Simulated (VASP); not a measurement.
# Fe (Im-3m) in VASP: single point with PBE

Aim: the single point of Fe with PBE.

Everything below comes from runs of VASP 6.6.1. Logs are shortened: lines on timing, memory, paths and dates and some standing lists are left out, and cuts for length are marked.

## Step 1: The cell of the first run

The structure is cubic, space group Im-3m (No. 229). The conventional cell has a = 2.886 Å, b = 2.886 Å, c = 2.886 Å, α = 90.00°, β = 90.00°, γ = 90.00°. Within 3.3 Å of Fe (site symmetry m-3m) lie 14 Fe at 2.50 to 2.89 Å.

## Step 2: Single point, PBE, collinear spin, ferromagnetic start

The input, INCAR:

```
SYSTEM = Fe
PREC = Accurate ; ENCUT = 600
EDIFF = 1E-6 ; ISMEAR = 1
SIGMA = 0.01 ; LREAL = .FALSE.
LASPH = .TRUE. ; NELM = 200
ALGO = Normal ; ISIF = 2
LWAVE = .FALSE. ; LCHARG = .FALSE.
ISPIN = 2 ; MAGMOM = 4.5
LORBIT = 11 ; LMAXMIX = 4
GGA = PE ; NBANDS = 14
GGA_COMPAT = .FALSE.
```

The input, KPOINTS:

```
Automatic mesh
0
G
  16 16 16
  0 0 0
```

The input, POSCAR:

```
Fe
1.0
   -1.4430000000      1.4430000000      1.4430000000
    1.4430000000     -1.4430000000      1.4430000000
    1.4430000000      1.4430000000     -1.4430000000
Fe
1
Direct
    0.0000000000      0.0000000000      0.0000000000
```

Potentials or basis: VASP PAW PBE potentials, release 64 (Fe).

The run is started by

```sh
> cat potpaw_PBE.64/Fe/POTCAR > POTCAR
> mpirun -np 1 vasp_std > vasp.out
```

OUTCAR:

```text
SYSTEM = Fe
   PREC = Accurate
   ENCUT = 600
   EDIFF = 1E-6
   ISMEAR = 1
   LREAL = .FALSE.
   LASPH = .TRUE.
   NELM = 200
   ISIF = 2
   ISPIN = 2
   LORBIT = 11
   GGA = PE

 ion  position               nearest neighbor table
   1  0.000  0.000  0.000-

  LATTYP: Found a body centered cubic cell.
 ALAT       =     2.8860000000

  Lattice vectors:

 A1 = (  -1.4430000000,   1.4430000000,   1.4430000000)
 A2 = (   1.4430000000,  -1.4430000000,   1.4430000000)
 A3 = (   1.4430000000,   1.4430000000,  -1.4430000000)

Analysis of symmetry for initial positions (statically):
=====================================================================
 Subroutine PRICEL returns:
 Original cell was already a primitive cell.

 Routine SETGRP: Setting up the symmetry group for a
 body centered cubic supercell.

 Subroutine GETGRP returns: Found 48 space group operations
 (whereof 48 operations were pure point group operations)
 out of a pool of 48 trial point group operations.

The static configuration has the point symmetry O_h .

Analysis of symmetry for dynamics (positions and initial velocities):
=====================================================================
 Subroutine PRICEL returns:
 Original cell was already a primitive cell.

 Routine SETGRP: Setting up the symmetry group for a
 body centered cubic supercell.

 Subroutine GETGRP returns: Found 48 space group operations
 (whereof 48 operations were pure point group operations)
 out of a pool of 48 trial point group operations.

The dynamic configuration has the point symmetry O_h .

Analysis of structural, dynamic, and magnetic symmetry:
=====================================================================
 Subroutine PRICEL returns:
 Original cell was already a primitive cell.

 Routine SETGRP: Setting up the symmetry group for a
 body centered cubic supercell.

 Subroutine GETGRP returns: Found 48 space group operations
 (whereof 48 operations were pure point group operations)
 out of a pool of 48 trial point group operations.

The overall configuration has the point symmetry O_h .

 Subroutine INISYM returns: Found 48 space group operations
 (whereof 48 operations are pure point group operations),
 and found     1 'primitive' translations

----------------------------------------------------------------------------------------

                                     Primitive cell

  volume of cell :      12.0187

  direct lattice vectors                    reciprocal lattice vectors
    -1.443000000  1.443000000  1.443000000     0.000000000  0.346500347  0.346500347
     1.443000000 -1.443000000  1.443000000     0.346500347  0.000000000  0.346500347
     1.443000000  1.443000000 -1.443000000     0.346500347  0.346500347  0.000000000

  length of vectors
     2.499349315  2.499349315  2.499349315     0.490025489  0.490025489  0.490025489

  position of ions in fractional coordinates (direct lattice)
     0.000000000  0.000000000  0.000000000

  ion indices of the primitive-cell ions
   primitive index   ion index
                 1           1

----------------------------------------------------------------------------------------

 KPOINTS: Automatic mesh

Automatic generation of k-mesh.
 Grid dimensions read from file:
 generate k-points for:   16   16   16

 Generating k-lattice:

  Cartesian coordinates                     Fractional coordinates (reciprocal lattice)
     0.000000000  0.021656272  0.021656272     0.062500000  0.000000000  0.000000000
     0.021656272  0.000000000  0.021656272     0.000000000  0.062500000  0.000000000
     0.021656272  0.021656272  0.000000000     0.000000000  0.000000000  0.062500000

  Length of vectors
     0.030626593  0.030626593  0.030626593

  Shift w.r.t. Gamma in fractional coordinates (k-lattice)
     0.000000000  0.000000000  0.000000000

 Subroutine IBZKPT returns following result:
 ===========================================

 Found    145 irreducible k-points:

 Following reciprocal coordinates:
            Coordinates               Weight
  0.000000  0.000000  0.000000      1.000000
  0.062500  0.000000  0.000000     12.000000
  0.125000  0.000000  0.000000     12.000000
  0.187500  0.000000  0.000000     12.000000
  0.250000  0.000000  0.000000     12.000000
  0.312500  0.000000  0.000000     12.000000
[... 16 lines left out ...]
  0.187500  0.187500  0.000000     24.000000
  0.250000  0.187500  0.000000     48.000000
 [... further k-points ...]
   k-points           NKPTS =    145   k-points in BZ     NKDIM =    145   number of bands    NBANDS=     14
   number of dos      NEDOS =    301   number of ions     NIONS =      1
   total plane-waves  NPLWV =   8000
   dimension x,y,z NGX =    20 NGY =   20 NGZ =   20
   dimension x,y,z NGXF=    40 NGYF=   40 NGZF=   40
   ions per type =               1
   NGX,Y,Z   is equivalent  to a cutoff of  13.30, 13.30, 13.30 a.u.
   NGXF,Y,Z  is equivalent  to a cutoff of  26.61, 26.61, 26.61 a.u.
 SYSTEM =  Fe
   PREC   = accura    normal or accurate (medium, high low for compatibility)
   ISTART =      0    job   : 0-new  1-cont  2-samecut
   ICHARG =      2    charge: 1-file 2-atom 10-const
   ISPIN  =      2    spin polarized calculation?
   LNONCOLLINEAR =      F non collinear calculations
   LSORBIT =      F    spin-orbit coupling
   LASPH  =      T    aspherical Exc in radial PAW
   ENCUT  =  600.0 eV  44.10 Ry    6.64 a.u.   4.99  4.99  4.99*2*pi/ulx,y,z
   NELM   =    200;   NELMIN=  2; NELMDL= -5     # of ELM steps
   EDIFF  = 0.1E-05   stopping-criterion for ELM
   LREAL  =      F    real-space projection
   EDIFFG = 0.1E-04   stopping-criterion for IOM
   NSW    =      0    number of steps for IOM
   IBRION =     -1    ionic relax: 0-MD 1-quasi-New 2-CG
   NFREE  =      0    steps in history (QN), initial steepest desc. (CG)
   ISIF   =      2    stress and relaxation
   ISYM   =      2    0-nonsym 1-usesym 2-fastsym
   POTIM  = 0.5000    time-step for ionic-motion
   TEBEG  =    0.0;   TEEND  =   0.0 temperature during run
   PSTRESS=    0.0 pullay stress
   NELECT =       8.0000    total number of electrons
   NUPDOWN=      -1.0000    fix difference up-down
   EMIN   =  10.00;   EMAX   =-10.00  energy-range for DOS
   EFERMI =   0.00;   METHOD = LEGACY
   ISMEAR =     1;   SIGMA  =   0.01  broadening in eV -4-tet -1-fermi 0-gaus
   EFERMI_NEDOS =   21; number of points for ismear=-14 and -15
   IALGO  =     38    algorithm
   IMIX   =      4    mixing-type and parameters
     AMIX     =   0.40;   BMIX     =  1.00
     AMIX_MAG =   1.60;   BMIX_MAG =  1.00
  volume/ion in A,a.u.               =      12.02        81.11
  Fermi-wavevector in a.u.,A,eV,Ry     =   1.429394  2.701162 27.798962  2.043166
  Thomas-Fermi vector in A             =   2.549352
   LORBIT       =     11    0 simple, 1 ext, 2 COOP (PROOUT), +10 PAW based schemes
   GGA     = PE    functional components
   LHFCALC =     F    Hartree Fock is set to
   AEXX    =    0.0000 exact exchange contribution
   IVDW    =     0    specifies the selected vdW correction
   LEPSILON=     F    determine dielectric tensor
   LRPA    =     F    only Hartree local field effects (RPA)
 spin polarized calculation
 Methfessel and Paxton  Order N= 1 SIGMA  =   0.01
  energy-cutoff  :      600.00
  volume of cell :       12.02
 maximum number of plane-waves:       420
   NGX =  9   NGY =  9   NGZ =  9

 number of electron       7.9999995 magnetization       2.2739024

 Free energy of the ion-electron system (eV)
  ---------------------------------------------------
  ext. energy  EPLUGINS =         0.00000000
  ---------------------------------------------------
  free energy    TOTEN  =        -8.22075805 eV

  energy without entropy =       -8.22075429  energy(sigma->0) =       -8.22075680

 E-fermi :   5.2215     XC(G=0): -12.7999

 val. band max:        5.2168946752   @ k =   0.4375   0.0000   0.0000
 cond. band min:       5.2243129171   @ k =  -0.4375   0.5000   0.3750
 fundamental gap:      0.0074182419
 Fermi energy:         5.2214922590

 spin component 1

 k-point     1 :       0.0000    0.0000    0.0000
  band No.  band energies     occupation
      1      -2.8393      1.00000
      2       3.0418      1.00000
      3       3.0418      1.00000
      4       3.0418      1.00000
      5       4.1541      1.00000
      6       4.1541      1.00000
      7      29.7386      0.00000
      8      29.7386      0.00000
      9      29.7386      0.00000
     10      34.4675      0.00000
     11      34.4675      0.00000
     12      36.4546      0.00000
     13      36.4551      0.00000
     14      36.5597      0.00000

 k-point     2 :       0.0625    0.0000    0.0000
  band No.  band energies     occupation
      1      -2.6843      1.00000
      2       3.0017      1.00000
      3       3.0392      1.00000
      4       3.1218      1.00000
      5       4.1145      1.00000
      6       4.1573      1.00000
      7      28.6352      0.00000
      8      29.4842      0.00000
      9      29.5940      0.00000
     10      33.7403      0.00000
     11      34.2719      0.00000
     12      34.3271      0.00000
     13      35.3145      0.00000
     14      36.9026      0.00000
[... 343 lines left out ...]
      1       0.4898      1.00000
      2       2.3718      1.00000
      3       2.5824      1.00000
      4       3.9417      1.00000
      5       4.3796      1.00000
      6       5.2403     -0.01137
      7      19.3426      0.00000
      8      20.1389      0.00000
      9      25.6929      0.00000
     10      30.3165      0.00000
     11      33.6521      0.00000
     12      37.3503      0.00000
     13      40.0554      0.00000
     14      43.0666      0.00000

 k-point    24 :       0.2500    0.1875    0.0000
  band No.  band energies     occupation
      1       1.0511      1.00000
      2       2.2221      1.00000
      3       2.6884      1.00000
      4       4.0328      1.00000
      5       4.4543      1.00000
      6       6.1386      0.00000
      7      16.9192      0.00000
      8      18.9404      0.00000
      9      24.7797      0.00000
     10      30.4465      0.00000
     11      34.0837      0.00000
     12      37.9786      0.00000
     13      41.7630      0.00000
     14      43.9669      0.00000

 [... further k-points ...]

 spin component 2

 k-point     1 :       0.0000    0.0000    0.0000
  band No.  band energies     occupation
      1      -2.6902      1.00000
      2       5.0503      1.00000
      3       5.0504      1.00000
      4       5.0504      1.00000
      5       6.9642      0.00000
      6       6.9643      0.00000
      7      29.4485      0.00000
      8      29.4485      0.00000
      9      29.4485      0.00000
     10      34.6237      0.00000
     11      34.6238      0.00000
     12      37.1157      0.00000
     13      37.1157      0.00000
     14      37.1157      0.00000

 k-point     2 :       0.0625    0.0000    0.0000
  band No.  band energies     occupation
      1      -2.5346      1.00000
      2       5.0011      1.00000
      3       5.0416      1.00000
      4       5.1383      1.00000
      5       6.9106      0.00000
      6       6.9678      0.00000
      7      28.5241      0.00000
      8      29.2497      0.00000
      9      29.3726      0.00000
     10      34.0479      0.00000
     11      34.9850      0.00000
     12      35.1390      0.00000
     13      35.6253      0.00000
     14      37.5046      0.00000
[... 343 lines left out ...]
      1       0.8959      1.00000
      2       4.2289      1.00000
      3       4.3434      1.00000
      4       6.5222      0.00000
      5       7.0855      0.00000
      6       7.3956      0.00000
      7      20.0052      0.00000
      8      20.7521      0.00000
      9      26.2305      0.00000
     10      30.4008      0.00000
     11      34.0222      0.00000
     12      37.7034      0.00000
     13      40.5397      0.00000
     14      43.3841      0.00000

 k-point    24 :       0.2500    0.1875    0.0000
  band No.  band energies     occupation
      1       1.7899      1.00000
      2       4.0171      1.00000
      3       4.2876      1.00000
      4       6.5935      0.00000
      5       7.1861      0.00000
      6       8.0949      0.00000
      7      17.7228      0.00000
      8      19.5786      0.00000
      9      25.2807      0.00000
     10      30.5876      0.00000
     11      34.4066      0.00000
     12      38.3753      0.00000
     13      42.0953      0.00000
     14      44.5502      0.00000

 [... further k-points ...]

------------------------ aborting loop because EDIFF is reached ----------------------------------------

  FORCE on cell =-STRESS in cart. coord.  units (eV):
  Direction    XX          YY          ZZ          XY          YZ          ZX
  --------------------------------------------------------------------------------------
  -------------------------------------------------------------------------------------
  Total       -0.7329641     -0.7329641     -0.7329641      0.0000000      0.0000000     -0.0000000
  in kB      -97.7089450    -97.7089450    -97.7089450      0.0000000      0.0000000     -0.0000000
  external PRESSURE =     -97.7089450 kB  Pullay stress =       0.0000000 kB

 VOLUME and BASIS-vectors are now :
 -----------------------------------------------------------------------------
  energy-cutoff  :      600.00
  volume of cell :       12.02
      direct lattice vectors                 reciprocal lattice vectors
    -1.443000000  1.443000000  1.443000000     0.000000000  0.346500347  0.346500347
     1.443000000 -1.443000000  1.443000000     0.346500347  0.000000000  0.346500347
     1.443000000  1.443000000 -1.443000000     0.346500347  0.346500347  0.000000000

 POSITION                                       TOTAL-FORCE (eV/Angst)
 -----------------------------------------------------------------------------------
      0.00000      0.00000      0.00000        -0.000000     -0.000000     -0.000000
 -----------------------------------------------------------------------------------
    total drift:                                0.000000     -0.000000      0.000000

  FREE ENERGIE OF THE ION-ELECTRON SYSTEM (eV)
  ---------------------------------------------------
  free  energy   TOTEN  =        -8.2207580527 eV

  energy  without entropy=       -8.2207542949  energy(sigma->0) =       -8.22075680

 total charge

# of ion       s       p       d       tot
------------------------------------------
    1        0.463   0.493   6.201   7.157

 magnetization (x)

# of ion       s       p       d       tot
------------------------------------------
    1       -0.014  -0.056   2.353   2.282
```

Run time: 41 s. Hardware: 1 thread of Intel Xeon 8481C, shared host; peak memory 0.17 GiB.

Results:

| Quantity | Value |
| --- | --- |
| Free energy | -8.2208 eV |
| Pressure | -9.8 GPa |
| Net moment | 2.27 μB per cell |
| Site moments | Fe +2.28 μB |
| Valence electrons inside the program's atomic spheres | Fe 7.16 |

Caveat: the cell stands under tension.
